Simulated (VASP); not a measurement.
Write the native input for VASP 6.6.1 that does the following.

```yaml
Task: single point
Functional: PBE
Potentials_or_basis: VASP PAW PBE potentials, release 64 (Hf_pv, S, Te)
Cutoff: 400 eV
k_mesh: 6 × 6 × 1
Occupations: fermi-dirac, width 0.02 eV
Spin: non-collinear spin, zero start, spin-orbit coupling
Starting_moments: "[[0.0, 0.0, 0.0], [0.0, 0.0, 0.0], [0.0, 0.0, 0.0]] μB"
Dipole_correction: yes
Further_INCAR_settings: ALGO = Normal; EDIFF = 1e-06; NBANDS = 35; NELMDL = -8
```

The structure of HfTeS lies in POSCAR:

```
HfTeS
1.0
    3.7226339631      0.0000000000      0.0000000000
   -1.8613169815      3.2238955810      0.0000000000
    0.0000000000      0.0000000000     31.4195470384
Hf S Te
1 1 1
Direct
    0.3333333333      0.6666666667      0.2926244316
    0.6666666667      0.3333333333      0.3367485696
    0.6666666667      0.3333333333      0.2299646579
```

The input as run:

INCAR

```
SYSTEM = HfTeS
PREC = Accurate ; ENCUT = 400
EDIFF = 1E-6 ; ISMEAR = -1
SIGMA = 0.02 ; LREAL = .FALSE.
LASPH = .TRUE. ; NELM = 200
ALGO = Normal ; ISIF = 2
LWAVE = .FALSE. ; LCHARG = .TRUE.
MAGMOM = 0 0 0 0 0 0 0 0 0 ; LORBIT = 11
LSORBIT = .TRUE. ; GGA_COMPAT = .FALSE.
LORBMOM = .TRUE. ; LMAXMIX = 4
LDIPOL = .TRUE. ; IDIPOL = 3
DIPOL = 0.5 0.5 0.286 ; GGA = PE
LVHAR = .TRUE. ; LVACPOTAV = .TRUE.
NBANDS = 35 ; NELMDL = -8
```

KPOINTS

```
regular mesh
0
G
  6 6 1
  0 0 0
```

Potentials or basis: VASP PAW PBE potentials, release 64 (Hf_pv, S, Te).

Run with:

```sh
$ cat potpaw_PBE.64/Hf_pv/POTCAR potpaw_PBE.64/S/POTCAR potpaw_PBE.64/Te/POTCAR > POTCAR
$ mpirun -np 1 vasp_ncl > vasp.out
```

Results of the run:

The largest force is 0.245 eV/Å, the net moment is 0.00 μB per cell and the valence electrons inside the program's atomic spheres are Hf 8.29; S 3.75; Te 3.44.

Run time: 5.6 min on 1 thread of Intel Xeon 8481C, on a shared host, peak memory 0.87 GiB.
